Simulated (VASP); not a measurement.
GaAs:

```
CELL_PARAMETERS angstrom
1.95926 -5.60618 0.00000
1.95926 5.60618 0.00000
0.00000 0.00000 4.32739
ATOMIC_POSITIONS crystal
Ga 0.38685 0.61315 0.75000
Ga 0.61315 0.38685 0.25000
As 0.85650 0.14350 0.25000
As 0.14350 0.85650 0.75000
```

- Program: VASP 6.6.1
- Task: relaxation of cell and atoms
- Functional: PBEsol
- Potentials or basis: VASP PAW PBE potentials, release 64 (Ga_d, As)
- Cutoff: 600 eV
- k mesh: 6 × 6 × 6
- Occupations: fermi-dirac, width 0.03 eV
- Spin: no spin polarisation

At the start: pressure -10.6 GPa; volume 23.77 Å³/atom.

Task: Where does the relaxation end?

Result: Over 43 steps the energy falls by 362.9 meV/atom and the volume is 19.69 Å³/atom (-17.1 %); space group Cmcm (No. 63, to 0.1 Å) before and after.

Step by step:
```tsv
step	energy change (eV)	largest force (eV/Å)	pressure (GPa)	volume (Å³)
1	0.0000	0.3841	-10.60	95.06
3	-0.9132	0.5000	0.62	74.44
5	-0.9976	0.2428	1.98	73.57
7	-1.0235	0.3352	-0.77	76.44
9	-1.0628	0.3259	0.07	76.17
11	-1.0432	0.3660	4.94	74.43
13	-1.1020	0.3373	2.18	75.61
15	-1.1500	0.2742	1.05	77.15
17	-1.1647	0.3922	0.40	78.24
19	-1.2406	0.3457	-0.90	80.24
21	-1.3139	0.1429	-2.65	82.73
23	-1.2861	0.5795	-0.37	78.59
25	-1.4052	0.2476	-0.79	79.79
27	-1.4236	0.1318	1.11	77.90
29	-1.4455	0.0158	0.49	78.46
31	-1.4468	0.0723	0.17	78.71
33	-1.4497	0.0331	-0.05	78.88
35	-1.4502	0.0145	-0.17	79.02
37	-1.4510	0.0315	0.09	78.71
39	-1.4511	0.0382	0.15	78.61
41	-1.4513	0.0263	0.15	78.62
43	-1.4514	0.0094	-0.03	78.76
```

Final structure:
```yaml
crystal:
  lattice:
    - [1.79469, -6.11031, 0.00000]
    - [1.79469, 6.11031, 0.00000]
    - [0.00000, 0.00000, 3.59112]
  atoms:
    - { symbol: Ga, position: [0.32832, 0.67168, 0.75000] }
    - { symbol: Ga, position: [0.67168, 0.32832, 0.25000] }
    - { symbol: As, position: [0.88629, 0.11371, 0.25000] }
    - { symbol: As, position: [0.11371, 0.88629, 0.75000] }
```

Caveat: the volume moved by over 15 % at a fixed basis, so the end points are rough; the PAW data sets were made with another functional, which shifts forces and pressure a little.

Run time: the PBEsol cell relaxation behind this (4 atoms in its input) took 41 min on one MPI rank of AMD EPYC 9R45 (Zen 5). Command: `mpirun -np 1 vasp_std > vasp.out`. The host was shared with other jobs.
